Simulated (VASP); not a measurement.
# Ge6Mo (Im-3m) in VASP: notebook

Runs on Ge6Mo. Level: PBE. Tasks: single point.

Everything below comes from runs of VASP 6.6.1. Logs are shortened: lines on timing, memory, paths and dates and some standing lists are left out, and cuts for length are marked.

**1. The cell of the first run**

Symmetry: Im-3m, No. 229, cubic system. The conventional cell has a = 7.171 Å, b = 7.171 Å, c = 7.171 Å, α = 90.00°, β = 90.00°, γ = 90.00°. Ge (site symmetry 4mm) has 1 Ge at 2.29 Å and 1 Mo at 2.44 Å within 3.0 Å. Mo (site symmetry m-3m) has 6 Ge at 2.44 Å within 3.2 Å.

**2. Single point, PBE**

Contents of INCAR:

```
SYSTEM = Ge6Mo
  ALGO = Fast
  EDIFF = 1E-6
  ENCUT = 520
  GGA = PE
  ISIF = 2
  ISMEAR = 0
  LASPH = .True.
  LCHARG = .False.
  LREAL = .False.
  LWAVE = .False.
  NBANDS = 58
  NELM = 100
  PREC = Accurate
  SIGMA = 0.1
```

Contents of KPOINTS:

```
k-points
0
Gamma
  8 8 8
  0 0 0
```

Contents of POSCAR:

```
Ge6Mo
1.0
   -3.5852729846      3.5852729846      3.5852729846
    3.5852729846     -3.5852729846      3.5852729846
    3.5852729846      3.5852729846     -3.5852729846
Ge Mo
6 1
Direct
    0.0000000000      0.3400034200      0.3400034200
    0.0000000000      0.6599965800      0.6599965800
    0.3400034200      0.0000000000      0.3400034200
    0.6599965800      0.0000000000      0.6599965800
    0.3400034200      0.3400034200      0.0000000000
    0.6599965800      0.6599965800      0.0000000000
    0.0000000000      0.0000000000      0.0000000000
```

Potentials or basis: VASP PAW PBE potentials, release 64 (Ge_d, Mo_sv).

Started as:

```sh
$ cat potpaw_PBE.64/Ge_d/POTCAR potpaw_PBE.64/Mo_sv/POTCAR > POTCAR
$ mpirun -np 1 vasp_std > vasp.out
```

OUTCAR:

```text
SYSTEM = Ge6Mo
   EDIFF = 1E-6
   ENCUT = 520
   GGA = PE
   ISIF = 2
   ISMEAR = 0
   LASPH = .True.
   LREAL = .False.
   NELM = 100
   PREC = Accurate

 ion  position               nearest neighbor table
   1  0.000  0.340  0.340-   2 2.29   7 2.44
   2  0.000  0.660  0.660-   1 2.29   7 2.44
   3  0.340  0.000  0.340-   4 2.29   7 2.44
   4  0.660  0.000  0.660-   3 2.29   7 2.44
   5  0.340  0.340  0.000-   6 2.29   7 2.44
   6  0.660  0.660  0.000-   5 2.29   7 2.44
   7  0.000  0.000  0.000-   1 2.44   2 2.44   3 2.44   4 2.44   5 2.44   6 2.44

  LATTYP: Found a body centered cubic cell.
 ALAT       =     7.1705459692

  Lattice vectors:

 A1 = (  -3.5852729846,   3.5852729846,   3.5852729846)
 A2 = (   3.5852729846,  -3.5852729846,   3.5852729846)
 A3 = (   3.5852729846,   3.5852729846,  -3.5852729846)

Analysis of symmetry for initial positions (statically):
=====================================================================
 Subroutine PRICEL returns:
 Original cell was already a primitive cell.

 Routine SETGRP: Setting up the symmetry group for a
 body centered cubic supercell.

 Subroutine GETGRP returns: Found 48 space group operations
 (whereof 48 operations were pure point group operations)
 out of a pool of 48 trial point group operations.

The static configuration has the point symmetry O_h .

Analysis of symmetry for dynamics (positions and initial velocities):
=====================================================================
 Subroutine PRICEL returns:
 Original cell was already a primitive cell.

 Routine SETGRP: Setting up the symmetry group for a
 body centered cubic supercell.

 Subroutine GETGRP returns: Found 48 space group operations
 (whereof 48 operations were pure point group operations)
 out of a pool of 48 trial point group operations.

The dynamic configuration has the point symmetry O_h .

 Subroutine INISYM returns: Found 48 space group operations
 (whereof 48 operations are pure point group operations),
 and found     1 'primitive' translations

----------------------------------------------------------------------------------------

                                     Primitive cell

  volume of cell :     184.3430

  direct lattice vectors                    reciprocal lattice vectors
    -3.585272985  3.585272985  3.585272985     0.000000000  0.139459395  0.139459395
[... 94 lines left out ...]
   ENCUT  =  520.0 eV  38.22 Ry    6.18 a.u.  11.55 11.55 11.55*2*pi/ulx,y,z
   NELM   =    100;   NELMIN=  2; NELMDL= -5     # of ELM steps
   EDIFF  = 0.1E-05   stopping-criterion for ELM
   LREAL  =      F    real-space projection
[... 7 lines left out ...]
   TEBEG  =    0.0;   TEEND  =   0.0 temperature during run
   PSTRESS=    0.0 pullay stress
   NELECT =      98.0000    total number of electrons
   NUPDOWN=      -1.0000    fix difference up-down
   EMIN   =  10.00;   EMAX   =-10.00  energy-range for DOS
   EFERMI =   0.00;   METHOD = LEGACY
   ISMEAR =     0;   SIGMA  =   0.10  broadening in eV -4-tet -1-fermi 0-gaus
   EFERMI_NEDOS =   21; number of points for ismear=-14 and -15
   IALGO  =     68    algorithm
   IMIX   =      4    mixing-type and parameters
     AMIX     =   0.40;   BMIX     =  1.00
     AMIX_MAG =   1.60;   BMIX_MAG =  1.00
  volume/ion in A,a.u.               =      26.33       177.72
  Fermi-wavevector in a.u.,A,eV,Ry     =   1.326197  2.506148 23.929898  1.758798
  Thomas-Fermi vector in A             =   2.455601
   LORBIT       =      0    0 simple, 1 ext, 2 COOP (PROOUT), +10 PAW based schemes
   GGA     = PE    functional components
   LHFCALC =     F    Hartree Fock is set to
   AEXX    =    0.0000 exact exchange contribution
   IVDW    =     0    specifies the selected vdW correction
   LEPSILON=     F    determine dielectric tensor
   LRPA    =     F    only Hartree local field effects (RPA)
 non-spin polarized calculation
 RMM-DIIS sequential band-by-band and
 Gauss-broadening in eV      SIGMA  =   0.10
  energy-cutoff  :      520.00
  volume of cell :      184.34
 maximum number of plane-waves:      4989
 NGX is ok and might be reduce to    48
   NGX = 23   NGY = 23   NGZ = 23

 number of electron      98.0000010 magnetization

 Free energy of the ion-electron system (eV)
  ---------------------------------------------------
  ext. energy  EPLUGINS =         0.00000000
  ---------------------------------------------------
  free energy    TOTEN  =       -33.11335756 eV

  energy without entropy =      -33.09387781  energy(sigma->0) =      -33.10361768

 E-fermi :   3.9520     XC(G=0):  -9.4861

 val. band max:        3.8852115068   @ k =   0.2500   0.2500   0.0000
 cond. band min:       3.9686751971   @ k =  -0.2500   0.2500   0.2500
 fundamental gap:      0.0834636902
 Fermi energy:         3.9520074432

 k-point     1 :       0.0000    0.0000    0.0000
  band No.  band energies     occupation
      1     -56.8182      2.00000
      2     -31.0354      2.00000
      3     -31.0354      2.00000
      4     -31.0354      2.00000
      5     -21.1153      2.00000
      6     -21.1153      2.00000
[... 1453 lines left out ...]
     57       7.2789      0.00000
     58       7.7312      0.00000

 [... further k-points ...]

------------------------ aborting loop because EDIFF is reached ----------------------------------------

  FORCE on cell =-STRESS in cart. coord.  units (eV):
  Direction    XX          YY          ZZ          XY          YZ          ZX
  --------------------------------------------------------------------------------------
  -------------------------------------------------------------------------------------
  Total        0.0267905      0.0267905      0.0267905     -0.0000000      0.0000000     -0.0000000
  in kB        0.2328438      0.2328438      0.2328438     -0.0000000      0.0000000     -0.0000000
  external PRESSURE =       0.2328438 kB  Pullay stress =       0.0000000 kB

 VOLUME and BASIS-vectors are now :
 -----------------------------------------------------------------------------
  energy-cutoff  :      520.00
  volume of cell :      184.34
      direct lattice vectors                 reciprocal lattice vectors
    -3.585272985  3.585272985  3.585272985     0.000000000  0.139459395  0.139459395
     3.585272985 -3.585272985  3.585272985     0.139459395  0.000000000  0.139459395
     3.585272985  3.585272985 -3.585272985     0.139459395  0.139459395  0.000000000

 POSITION                                       TOTAL-FORCE (eV/Angst)
 -----------------------------------------------------------------------------------
      2.43801      0.00000      0.00000         0.016537      0.000000     -0.000000
      4.73254      0.00000      0.00000        -0.016537      0.000000     -0.000000
      0.00000      2.43801      0.00000         0.000000      0.016537     -0.000000
      0.00000      4.73254      0.00000         0.000000     -0.016537     -0.000000
      0.00000      0.00000      2.43801         0.000000      0.000000      0.016537
      0.00000      0.00000      4.73254        -0.000000     -0.000000     -0.016537
      0.00000      0.00000      0.00000         0.000000      0.000000     -0.000000
 -----------------------------------------------------------------------------------
    total drift:                                0.000000      0.000000     -0.000000

  FREE ENERGIE OF THE ION-ELECTRON SYSTEM (eV)
  ---------------------------------------------------
  free  energy   TOTEN  =       -33.1133575636 eV

  energy  without entropy=      -33.0938778053  energy(sigma->0) =      -33.10361768
```

Run time: 4.9 min. Hardware: 1 thread of AMD EPYC 9R45 (Zen 5), shared host; peak memory 0.43 GiB.

Results:

```
Free energy            : -33.1134 eV
Pressure               : 0.0 GPa
Largest force          : 0.017 eV/Å
Band gap on the k mesh : zero (bands 49 and 50 overlap by 0.34 eV)
```

Forces in eV/Å, atoms in the order of the input:
```
Ge   0.017  0.000  0.000
Ge  -0.017  0.000  0.000
Ge   0.000  0.017  0.000
Ge   0.000 -0.017  0.000
Ge   0.000  0.000  0.017
Ge   0.000  0.000 -0.017
Mo   0.000  0.000  0.000
```

Levels at points of the mesh, in eV from the Fermi level:
```csv
k point,band 45,band 46,band 47,band 48,band 49,band 50,band 51,band 52,band 53,band 54
"(0.00, 0.00, 0.00)",-2.63,-2.63,-2.26,-2.26,-2.26,0.75,0.75,0.75,2.02,2.02
"(0.50, 0.00, 0.00)",-2.30,-2.08,-0.54,-0.25,-0.17,-0.13,0.74,0.82,1.10,1.69
"(0.50, 0.50, 0.50)",-2.16,-2.16,-2.07,-2.07,-2.07,1.61,1.61,1.61,2.75,2.75
```

**3. Single point, PBE**

This run uses another cell than the first one, of 25.47 Å³/atom.

Contents of INCAR:

```
ALGO = Fast
EDIFF = 1E-6
ENCUT = 520
GGA = PE
ISIF = 2
ISMEAR = 0
LASPH = True
LCHARG = False
LREAL = False
LWAVE = False
NBANDS = 58
NELM = 100
PREC = Accurate
SIGMA = 0.1
```

Contents of KPOINTS:

```
k-points
0
Gamma
  4 4 4
```

Contents of POSCAR:

```
Ge6Mo
1.0
   -3.5454074100      3.5454074100      3.5454074100
    3.5454074100     -3.5454074100      3.5454074100
    3.5454074100      3.5454074100     -3.5454074100
Ge Mo
6 1
Direct
    0.0000000000      0.2915476600      0.2915476600
    0.0000000000      0.7084523400      0.7084523400
    0.2915476600      0.0000000000      0.2915476600
    0.7084523400      0.0000000000      0.7084523400
    0.2915476600      0.2915476600      0.0000000000
    0.7084523400      0.7084523400      0.0000000000
    0.0000000000      0.0000000000      0.0000000000
```

Potentials or basis: VASP PAW PBE potentials, release 64 (Ge_d, Mo_sv).

Started as:

```sh
$ cat potpaw_PBE.64/Ge_d/POTCAR potpaw_PBE.64/Mo_sv/POTCAR > POTCAR
$ mpirun -np 1 vasp_std > vasp.out
```

OUTCAR:

```text
EDIFF = 1E-6
   ENCUT = 520
   GGA = PE
   ISIF = 2
   ISMEAR = 0
   LASPH = True
   LREAL = False
   NELM = 100
   PREC = Accurate

 ion  position               nearest neighbor table
   1  0.000  0.292  0.292-   7 2.07
   2  0.000  0.708  0.708-   7 2.07
   3  0.292  0.000  0.292-   7 2.07
   4  0.708  0.000  0.708-   7 2.07
   5  0.292  0.292  0.000-   7 2.07
[... 681 lines left out ...]
  -------------------------------------------------------------------------------------
  Total       37.4882661     37.4882661     37.4882661      0.0000000      0.0000000      0.0000000
  in kB      336.9360664    336.9360664    336.9360664      0.0000000      0.0000000      0.0000000
  external PRESSURE =     336.9360664 kB  Pullay stress =       0.0000000 kB

 VOLUME and BASIS-vectors are now :
 -----------------------------------------------------------------------------
  energy-cutoff  :      520.00
  volume of cell :      178.26
      direct lattice vectors                 reciprocal lattice vectors
    -3.545407410  3.545407410  3.545407410     0.000000000  0.141027516  0.141027516
     3.545407410 -3.545407410  3.545407410     0.141027516  0.000000000  0.141027516
     3.545407410  3.545407410 -3.545407410     0.141027516  0.141027516  0.000000000

 POSITION                                       TOTAL-FORCE (eV/Angst)
 -----------------------------------------------------------------------------------
      2.06731      0.00000      0.00000        10.712299      0.000000      0.000000
      5.02350      0.00000      0.00000       -10.712299      0.000000      0.000000
      0.00000      2.06731      0.00000         0.000000     10.712299      0.000000
      0.00000      5.02350      0.00000         0.000000    -10.712299      0.000000
      0.00000      0.00000      2.06731        -0.000000     -0.000000     10.712299
      0.00000      0.00000      5.02350         0.000000      0.000000    -10.712299
      0.00000      0.00000      0.00000         0.000000      0.000000     -0.000000
 -----------------------------------------------------------------------------------
    total drift:                                0.000000      0.000000     -0.000000

  FREE ENERGIE OF THE ION-ELECTRON SYSTEM (eV)
  ---------------------------------------------------
  free  energy   TOTEN  =       -22.0586148002 eV

  energy  without entropy=      -22.0082091857  energy(sigma->0) =      -22.03341199
```

OSZICAR:

```text
N       E                     dE             d eps       ncg     rms          rms(c)
DAV:   1     0.134140639586E+04    0.13414E+04   -0.45831E+04  1136   0.425E+03
DAV:   2     0.237230273782E+03   -0.11042E+04   -0.10675E+04   944   0.115E+03
DAV:   3    -0.339121957212E+01   -0.24062E+03   -0.23226E+03  1014   0.285E+02
DAV:   4    -0.245623492640E+02   -0.21171E+02   -0.20655E+02  1078   0.930E+01
DAV:   5    -0.253026221708E+02   -0.74027E+00   -0.73314E+00  1026   0.182E+01    0.383E+01
RMM:   6    -0.228949725704E+02    0.24076E+01   -0.13308E+01  1166   0.119E+01    0.372E+01
RMM:   7    -0.221807248542E+02    0.71425E+00   -0.21780E+00  1277   0.646E+00    0.198E+01
RMM:   8    -0.220691000601E+02    0.11162E+00   -0.86228E-01  1316   0.417E+00    0.329E+00
RMM:   9    -0.220559518968E+02    0.13148E-01   -0.13795E-01  1209   0.157E+00    0.351E-01
RMM:  10    -0.220607876540E+02   -0.48358E-02   -0.46061E-02  1334   0.767E-01    0.152E+00
RMM:  11    -0.220583036936E+02    0.24840E-02   -0.14106E-02  1217   0.532E-01    0.153E-01
RMM:  12    -0.220586297309E+02   -0.32604E-03   -0.26864E-03  1431   0.178E-01    0.259E-01
RMM:  13    -0.220586055598E+02    0.24171E-04   -0.53229E-04  1170   0.677E-02    0.732E-02
RMM:  14    -0.220586129027E+02   -0.73429E-05   -0.11624E-04  1081   0.314E-02    0.214E-02
RMM:  15    -0.220586142323E+02   -0.13296E-05   -0.18729E-05   984   0.129E-02    0.476E-03
RMM:  16    -0.220586148002E+02   -0.56790E-06   -0.40679E-06   823   0.775E-03
   1 F= -.22058615E+02 E0= -.22033412E+02  d E =-.504056E-01
```

stdout:

```text
POSCAR found type information on POSCAR GeMo
 POSCAR found :  2 types and       7 ions
 scaLAPACK will be used
 LDA part: xc-table for (Slater+PW92), standard interpolation
 POSCAR, INCAR and KPOINTS ok, starting setup
 FFT: planning ... GRIDC
 FFT: planning ... GRID_SOFT
 FFT: planning ... GRID
 WAVECAR not read
 entering main loop
```

It took 87 s on 1 thread of AMD EPYC 9R45 (Zen 5), shared host; peak memory 0.32 GiB.

What came out:

* Free energy: -22.0586 eV
* Pressure: 33.7 GPa
* Largest force: 10.712 eV/Å
* Band gap on the k mesh: zero (bands 49 and 50 overlap by 0.74 eV)

Forces in eV/Å, atoms in the order of the input:
```
Ge   10.712   0.000   0.000
Ge  -10.712   0.000   0.000
Ge    0.000  10.712   0.000
Ge    0.000 -10.712   0.000
Ge    0.000   0.000  10.712
Ge    0.000   0.000 -10.712
Mo    0.000   0.000   0.000
```

Caveat: the cell stands under pressure; forces of over 1 eV/Å act on the atoms, so gaps and moduli don't describe the material at rest.
